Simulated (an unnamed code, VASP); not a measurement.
# PbF2 in VASP and in the unnamed code

```
Pb F
1.0
     0.00000    2.96366    2.96366
     2.96366    0.00000    2.96366
     2.96366    2.96366    0.00000
Pb F
1 2
Direct
  0.00000 0.00000 0.00000
  0.75000 0.75000 0.75000
  0.25000 0.25000 0.25000
```

Alike in both runs: functional r2SCAN; k mesh 8 × 8 × 8; occupations fermi-dirac, width 0.05 eV; non-collinear spin, spin-orbit coupling.

|  | VASP | unnamed code |
| --- | --- | --- |
| version | VASP 6.6.1 | unnamed code |
| potentials or method | VASP PAW PBE potentials, release 64 (Pb_d, F) | unnamed-code PAW |
| plane-wave cutoff (eV) | 660 | 500 |
| valence electrons in the cell | 28 | 28 |
| task | single point | band structure |

VASP gave:

- pressure (GPa): -0.5

Question: What did the unnamed code give for the same quantities?

Answer: Pressure (GPa): -0.4.

VASP's potentials were made for PBE, not for r2SCAN.

Run times:

- unnamed code: 22 s of wall time on 2 threads of an Intel Xeon Platinum 8488C (Sapphire Rapids), started by `dft run input.yaml --threads 2 --pin off --max-ram 5632MiB --backend cpu --events-out ev --progress --plain --runs-dir out`.

Each run was timed once on a host shared with other jobs, which can slow it. A time includes anything else that the run computed. The unnamed code was a development build.
